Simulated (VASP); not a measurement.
# TiCo3 (P1) in VASP: single point with r2SCAN

Aim: the single point of TiCo3 with r2SCAN.

All numbers are computed with VASP 6.6.1; they aren't measurements. Logs are shortened: lines on timing, memory, paths and dates and some standing lists are left out, and cuts for length are marked.

### Step 1. The cell of the first run

The typed cell holds 4 atoms: a = 3.660 Å, b = 3.646 Å, c = 3.600 Å, α = 90.08°, β = 90.17°, γ = 87.63°.

### Step 2. Single point, r2SCAN, collinear spin, ferrimagnetic start

Contents of POSCAR:

```
TiCo3
1.0
    3.6591064345      0.0754268660     -0.0052925882
    0.0754268660      3.6456468905     -0.0024109302
   -0.0052925882     -0.0024109302      3.5996722567
Ti Co
1 3
Direct
    0.0075993681     -0.0237615617     -0.0192210298
    0.0298564329      0.4917147949      0.5033253057
    0.4901663622      0.0268329772      0.5525157989
    0.4890078737      0.5601020124      0.0495260390
```

Contents of INCAR.step1:

```
ALGO = Normal
EDIFF = 1E-4
ENCUT = 520
GGA = PE
ISMEAR = 0
ISPIN = 2
LASPH = T
LCHARG = F
LMAXMIX = 4
LREAL = F
LWAVE = T
MAGMOM = -0.63 1.55 1.46 1.47
NBANDS = 32
NELM = 150
PREC = Accurate
SIGMA = 0.1
```

Contents of INCAR.step2:

```
ALGO = Normal
EDIFF = 1E-6
ENCUT = 520
ISIF = 2
ISMEAR = 0
ISPIN = 2
ISTART = 1
LASPH = T
LCHARG = F
LMAXMIX = 4
LMIXTAU = T
LORBIT = 11
LREAL = F
LWAVE = F
MAGMOM = -0.63 1.55 1.46 1.47
METAGGA = R2SCAN
NBANDS = 32
NELM = 150
PREC = Accurate
SIGMA = 0.1
```

Contents of KPOINTS:

```
k-points
0
Gamma
  6 6 6
```

Potentials or basis: VASP PAW PBE potentials, release 64 (Ti_sv, Co).

Started as:

```sh
$ cat potpaw_PBE.64/Ti_sv/POTCAR potpaw_PBE.64/Co/POTCAR > POTCAR
$ cp INCAR.step1 INCAR
$ mpirun -np 1 vasp_std > vasp.out
$ cp INCAR.step2 INCAR
$ mpirun -np 1 vasp_std > vasp.out
```

OUTCAR:

```text
EDIFF = 1E-6
   ENCUT = 520
   ISIF = 2
   ISMEAR = 0
   ISPIN = 2
   ISTART = 1
   LASPH = T
   LORBIT = 11
   LREAL = F
   METAGGA = R2SCAN
   NELM = 150
   PREC = Accurate

 ion  position               nearest neighbor table
   1  0.008  0.976  0.981-   4 2.29   3 2.36   3 2.44   2 2.46   4 2.49   2 2.55   2 2.58   2 2.66
                             3 2.72   3 2.80   4 2.80   4 2.83
   2  0.030  0.492  0.503-   3 2.35   4 2.37   1 2.46   1 2.55   4 2.57   1 2.58   4 2.60   3 2.64
                             1 2.66   3 2.66   3 2.72   4 2.80
   3  0.490  0.027  0.553-   2 2.35   1 2.36   1 2.44   4 2.47   4 2.48   2 2.64   4 2.64   4 2.66
                             2 2.66   1 2.72   2 2.72   1 2.80
   4  0.489  0.560  0.050-   1 2.29   2 2.37   3 2.47   3 2.48   1 2.49   2 2.57   2 2.60   3 2.64
                             3 2.66   2 2.80   1 2.80   1 2.83

  LATTYP: Found a triclinic cell.
 ALAT       =     3.6598875833
 B/A-ratio  =     1.3821683243
 C/A-ratio  =     0.9835485033
 COS(alpha) =     0.0011385645
 COS(beta)  =     0.0029298896
 COS(gamma) =     0.6937400365

  Lattice vectors:

 A1 = (   3.6591064345,   0.0754268660,  -0.0052925882)
 A2 = (   3.5836795685,  -3.5702200245,  -0.0028816580)
 A3 = (   0.0052925882,   0.0024109302,  -3.5996722567)

Analysis of symmetry for initial positions (statically):
=====================================================================
 Subroutine PRICEL returns:
 Original cell was already a primitive cell.

 Routine SETGRP: Setting up the symmetry group for a
 triclinic supercell.

 Subroutine GETGRP returns: Found  1 space group operations
 (whereof  1 operations were pure point group operations)
 out of a pool of  2 trial point group operations.

The static configuration has the point symmetry C_1 .

Analysis of symmetry for dynamics (positions and initial velocities):
=====================================================================
 Subroutine PRICEL returns:
 Original cell was already a primitive cell.

 Routine SETGRP: Setting up the symmetry group for a
 triclinic supercell.

 Subroutine GETGRP returns: Found  1 space group operations
 (whereof  1 operations were pure point group operations)
 out of a pool of  2 trial point group operations.

The dynamic configuration has the point symmetry C_1 .

Analysis of structural, dynamic, and magnetic symmetry:
=====================================================================
 Subroutine PRICEL returns:
 Original cell was already a primitive cell.

 Routine SETGRP: Setting up the symmetry group for a
 triclinic supercell.

 Subroutine GETGRP returns: Found  1 space group operations
 (whereof  1 operations were pure point group operations)
 out of a pool of  2 trial point group operations.

The overall configuration has the point symmetry C_1 .

 Subroutine INISYM returns: Found  1 space group operations
 (whereof  1 operations are pure point group operations),
 and found     1 'primitive' translations

----------------------------------------------------------------------------------------

                                     Primitive cell

  volume of cell :      47.9983

  direct lattice vectors                    reciprocal lattice vectors
     3.659106434  0.075426866 -0.005292588     0.273407940 -0.005656429  0.000398202
     0.075426866  3.645646891 -0.002410930    -0.005656429  0.274416887  0.000175478
    -0.005292588 -0.002410930  3.599672257     0.000398202  0.000175478  0.277803772

  length of vectors
     3.659887583  3.646427879  3.599676955     0.273466736  0.274475233  0.277804113

  position of ions in fractional coordinates (direct lattice)
     0.007599368  0.976238438  0.980778970
     0.029856433  0.491714795  0.503325306
     0.490166362  0.026832977  0.552515799
     0.489007874  0.560102012  0.049526039

  ion indices of the primitive-cell ions
   primitive index   ion index
                 1           1
                 2           2
                 3           3
                 4           4

[... 25 lines left out ...]

 Following reciprocal coordinates:
            Coordinates               Weight
  0.000000  0.000000  0.000000      1.000000
  0.166667 -0.000000  0.000000      2.000000
  0.333333  0.000000  0.000000      2.000000
  0.500000  0.000000  0.000000      1.000000
  0.000000  0.166667 -0.000000      2.000000
  0.166667  0.166667  0.000000      2.000000
[... 16 lines left out ...]
  0.333333 -0.000000  0.166667      2.000000
  0.500000  0.000000  0.166667      2.000000
 [... further k-points ...]
   k-points           NKPTS =    112   k-points in BZ     NKDIM =    112   number of bands    NBANDS=     32
   number of dos      NEDOS =    301   number of ions     NIONS =      4
   total plane-waves  NPLWV =  21952
   dimension x,y,z NGX =    28 NGY =   28 NGZ =   28
   dimension x,y,z NGXF=    56 NGYF=   56 NGZF=   56
   ions per type =               1   3
   NGX,Y,Z   is equivalent  to a cutoff of  12.72, 12.77, 12.93 a.u.
   NGXF,Y,Z  is equivalent  to a cutoff of  25.44, 25.53, 25.86 a.u.
 SYSTEM =  unknown system
   PREC   = accura    normal or accurate (medium, high low for compatibility)
   ISTART =      1    job   : 0-new  1-cont  2-samecut
   ICHARG =      0    charge: 1-file 2-atom 10-const
   ISPIN  =      2    spin polarized calculation?
   LNONCOLLINEAR =      F non collinear calculations
   LSORBIT =      F    spin-orbit coupling
   LASPH  =      T    aspherical Exc in radial PAW
   ENCUT  =  520.0 eV  38.22 Ry    6.18 a.u.   6.80  6.78  6.69*2*pi/ulx,y,z
   NELM   =    150;   NELMIN=  2; NELMDL=  0     # of ELM steps
   EDIFF  = 0.1E-05   stopping-criterion for ELM
   LREAL  =      F    real-space projection
   EDIFFG = 0.1E-04   stopping-criterion for IOM
   NSW    =      0    number of steps for IOM
   IBRION =     -1    ionic relax: 0-MD 1-quasi-New 2-CG
   NFREE  =      0    steps in history (QN), initial steepest desc. (CG)
   ISIF   =      2    stress and relaxation
   ISYM   =      2    0-nonsym 1-usesym 2-fastsym
   POTIM  = 0.5000    time-step for ionic-motion
   TEBEG  =    0.0;   TEEND  =   0.0 temperature during run
   PSTRESS=    0.0 pullay stress
   NELECT =      39.0000    total number of electrons
   NUPDOWN=      -1.0000    fix difference up-down
   EMIN   =  10.00;   EMAX   =-10.00  energy-range for DOS
   EFERMI =   0.00;   METHOD = LEGACY
   ISMEAR =     0;   SIGMA  =   0.10  broadening in eV -4-tet -1-fermi 0-gaus
   EFERMI_NEDOS =   21; number of points for ismear=-14 and -15
   IALGO  =     38    algorithm
   IMIX   =      4    mixing-type and parameters
     AMIX     =   0.40;   BMIX     =  1.00
     AMIX_MAG =   1.60;   BMIX_MAG =  1.00
  volume/ion in A,a.u.               =      12.00        80.98
  Fermi-wavevector in a.u.,A,eV,Ry     =   1.527640  2.886821 31.751688  2.333683
  Thomas-Fermi vector in A             =   2.635508
   LORBIT       =     11    0 simple, 1 ext, 2 COOP (PROOUT), +10 PAW based schemes
   METAGGA = R2SCAN    functional components
   LHFCALC =     F    Hartree Fock is set to
   AEXX    =    0.0000 exact exchange contribution
   IVDW    =     0    specifies the selected vdW correction
   LEPSILON=     F    determine dielectric tensor
   LRPA    =     F    only Hartree local field effects (RPA)
 spin polarized calculation
 Gauss-broadening in eV      SIGMA  =   0.10
  energy-cutoff  :      520.00
  volume of cell :       48.00
 maximum number of plane-waves:      1310
   NGX = 13   NGY = 13   NGZ = 13

 number of electron      39.0000013 magnetization       2.7415894

 Free energy of the ion-electron system (eV)
  ---------------------------------------------------
  ext. energy  EPLUGINS =         0.00000000
  ---------------------------------------------------
  free energy    TOTEN  =       -52.71490068 eV

  energy without entropy =      -52.69767751  energy(sigma->0) =      -52.70628909

 E-fermi :  10.0166     XC(G=0): -14.0759

 val. band max:       10.0153964181   @ k =   0.0000   0.5000   0.3333
 cond. band min:      10.0195118118   @ k =   0.1667   0.5000   0.5000
 fundamental gap:      0.0041153937
 Fermi energy:        10.0165928566

 spin component 1

 k-point     1 :       0.0000    0.0000    0.0000
  band No.  band energies     occupation
      1     -48.7181      1.00000
      2     -23.9765      1.00000
      3     -23.9332      1.00000
      4     -23.9323      1.00000
      5       1.6351      1.00000
      6       4.9072      1.00000
[... 805 lines left out ...]
     30      19.0718      0.00000
     31      20.9995      0.00000

 [... further k-points ...]

 spin component 2

 k-point     1 :       0.0000    0.0000    0.0000
  band No.  band energies     occupation
      1     -49.5380      1.00000
      2     -24.7923      1.00000
      3     -24.7653      1.00000
      4     -24.7593      1.00000
      5       1.1094      1.00000
      6       5.6733      1.00000
[... 805 lines left out ...]
     30      19.0323      0.00000
     31      21.3452      0.00000

 [... further k-points ...]

 [bands above 31 left out]

------------------------ aborting loop because EDIFF is reached ----------------------------------------

  FORCE on cell =-STRESS in cart. coord.  units (eV):
  Direction    XX          YY          ZZ          XY          YZ          ZX
  --------------------------------------------------------------------------------------
  -------------------------------------------------------------------------------------
  Total        0.1981707     -0.7583958     -0.7627599     -1.7977399     -0.4753026     -0.3133580
  in kB        6.6149088    -25.3151369    -25.4608079    -60.0082821    -15.8655279    -10.4598421
  external PRESSURE =     -14.7203453 kB  Pullay stress =       0.0000000 kB

 VOLUME and BASIS-vectors are now :
 -----------------------------------------------------------------------------
  energy-cutoff  :      520.00
  volume of cell :       48.00
      direct lattice vectors                 reciprocal lattice vectors
     3.659106434  0.075426866 -0.005292588     0.273407940 -0.005656429  0.000398202
     0.075426866  3.645646891 -0.002410930    -0.005656429  0.274416887  0.000175478
    -0.005292588 -0.002410930  3.599672257     0.000398202  0.000175478  0.277803772

 POSITION                                       TOTAL-FORCE (eV/Angst)
 -----------------------------------------------------------------------------------
      0.09625      3.55723      3.52809        -0.891158      1.419022      1.273960
      0.14367      1.79366      1.81046        -0.945858      0.463286      0.297389
      1.79267      0.13346      1.98622         0.796773     -0.135094     -1.263273
      1.83132      2.07870      0.17434         1.040243     -1.747214     -0.308076
 -----------------------------------------------------------------------------------
    total drift:                               -0.000063      0.000436      0.002198

  FREE ENERGIE OF THE ION-ELECTRON SYSTEM (eV)
  ---------------------------------------------------
  free  energy   TOTEN  =       -52.7149006803 eV

  energy  without entropy=      -52.6976775094  energy(sigma->0) =      -52.70628909

 total charge

# of ion       s       p       d       tot
------------------------------------------
    1        2.263   6.198   1.923  10.384
    2        0.525   0.519   7.290   8.335
    3        0.525   0.521   7.308   8.354
    4        0.525   0.523   7.307   8.355
--------------------------------------------------
tot          3.838   7.761  23.829  35.427

 magnetization (x)

# of ion       s       p       d       tot
------------------------------------------
    1       -0.021  -0.055  -0.656  -0.733
    2       -0.006  -0.062   1.376   1.308
    3       -0.007  -0.060   1.303   1.235
    4       -0.008  -0.058   1.323   1.257
--------------------------------------------------
tot         -0.042  -0.236   3.345   3.067
```

Wall time 39 min (1 thread of Intel Xeon 8259CL, shared host); peak memory 0.37 GiB.

What came out:

- Free energy: -52.7149 eV
- Pressure: -1.5 GPa
- Largest force: 2.105 eV/Å
- Net moment: 2.74 μB per cell
- Site moments: Ti -0.73; Co +1.31, +1.24, +1.26 μB
- Valence electrons inside the program's atomic spheres: Ti 10.38; Co 8.34, 8.35, 8.36

Forces on the atoms (eV/Å):
```
Ti  -0.891  1.419  1.274
Co  -0.946  0.463  0.297
Co   0.797 -0.135 -1.263
Co   1.040 -1.747 -0.308
```

Stress tensor (GPa, compression positive):
```
 0.66 -6.00 -1.05
-6.00 -2.53 -1.59
-1.05 -1.59 -2.55
```

Levels at points of the mesh, in eV from the Fermi level:
Spin up:
| k point | band 19 | band 20 | band 21 | band 22 | band 23 | band 24 |
| --- | --- | --- | --- | --- | --- | --- |
| (0.00, 0.00, 0.00) | -0.85 | -0.76 | 1.31 | 1.58 | 2.69 | 3.14 |
| (0.50, 0.00, 0.00) | -1.67 | -1.62 | -0.79 | 1.21 | 1.38 | 1.48 |
| (0.00, 0.50, 0.00) | -1.80 | -1.54 | -0.93 | 1.08 | 1.16 | 1.35 |
| (0.50, 0.50, 0.00) | -1.91 | -1.60 | -1.29 | 0.48 | 1.06 | 1.61 |
| (0.00, 0.00, 0.50) | -1.70 | -1.50 | -0.90 | 0.83 | 1.11 | 1.29 |
| (0.50, 0.00, 0.50) | -2.01 | -1.75 | -1.19 | 0.78 | 0.83 | 1.67 |
| (0.00, 0.50, 0.50) | -1.83 | -1.52 | -1.30 | 0.84 | 0.92 | 1.68 |
| (0.50, 0.50, 0.50) | -1.09 | -0.51 | 0.09 | 0.49 | 0.72 | 1.38 |
Spin down:
```tsv
k point	band 16	band 17	band 18	band 19	band 20	band 21
(0.00, 0.00, 0.00)	0.56	0.89	0.96	1.04	1.15	1.66
(0.50, 0.00, 0.00)	-0.63	-0.37	-0.10	0.21	0.81	1.00
(0.00, 0.50, 0.00)	-0.66	-0.46	-0.37	0.25	0.47	0.82
(0.50, 0.50, 0.00)	-1.17	-0.62	-0.50	-0.12	-0.05	0.11
(0.00, 0.00, 0.50)	-0.53	-0.49	-0.36	0.23	0.58	0.78
(0.50, 0.00, 0.50)	-1.35	-0.58	-0.32	-0.13	-0.05	0.06
(0.00, 0.50, 0.50)	-0.87	-0.65	-0.24	-0.02	0.15	0.45
(0.50, 0.50, 0.50)	-0.71	-0.51	-0.34	-0.03	0.29	0.95
```

Caveat: the PAW data sets were made with another functional, which shifts forces and pressure a little.
